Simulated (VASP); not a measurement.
Wanted: the native input for a VASP 6.6.1 run.

* Task: single point
* Functional: PBE
* Potentials or basis: VASP PAW PBE potentials, release 64 (Fe_sv, O_h)
* Cutoff: 1340 eV
* k mesh: 10 × 10 × 10
* Occupations: fermi-dirac, width 0.05 eV
* Spin: collinear spin, ferromagnetic start
* Starting moments: [3.0, 0.0] μB
* Dipole correction: no
* Further INCAR settings: ALGO = Normal; EDIFF = 1e-06; NBANDS = 22

The structure of FeO lies in POSCAR:

```
FeO
1.0
    0.0000000000      2.3332595778      2.3332595778
    2.3332595778      0.0000000000      2.3332595778
    2.3332595778      2.3332595778      0.0000000000
Fe O
1 1
Direct
    0.0000000000      0.0000000000      0.0000000000
    0.2500000000      0.2500000000      0.2500000000
```

The input as run:

INCAR

```
SYSTEM = FeO
ALGO = Normal ; EDIFF = 1E-6
ENCUT = 1340 ; GGA = PE
GGA_COMPAT = .False. ; ISIF = 2
ISMEAR = -1 ; ISPIN = 2
LASPH = .True. ; LCHARG = .True.
LELF = .True. ; LMAXMIX = 4
LORBIT = 11 ; LREAL = .False.
LVHAR = .True. ; LWAVE = .False.
MAGMOM = 3 0 ; NBANDS = 22
NELM = 200 ; PREC = Accurate
SIGMA = 0.05
```

KPOINTS

```
k-points
0
Gamma
  10 10 10
  0 0 0
```

Potentials or basis: VASP PAW PBE potentials, release 64 (Fe_sv, O_h).

Launch:

```sh
$ cat potpaw_PBE.64/Fe_sv/POTCAR potpaw_PBE.64/O_h/POTCAR > POTCAR
$ mpirun -np 1 vasp_std > vasp.out
```

It gave:

The pressure is -6.3 GPa and the band gap on the k mesh is zero (filled and empty bands overlap). The net moment is 4.02 μB per cell. The site moments are Fe +3.46; O +0.23 μB and the valence electrons inside the program's atomic spheres are Fe 13.60; O 3.34.

Caveat: the cell stands under tension; a cell with one magnetic atom can't hold antiferromagnetic order, which such compounds often take; semilocal functionals often make such compounds metallic where correlation or magnetic order opens a gap, which also shifts bond lengths.

It took 110 s on 1 thread of Intel(R) Xeon(R) 6975P-C (Granite Rapids), with other jobs on the host, peak memory 0.39 GiB.
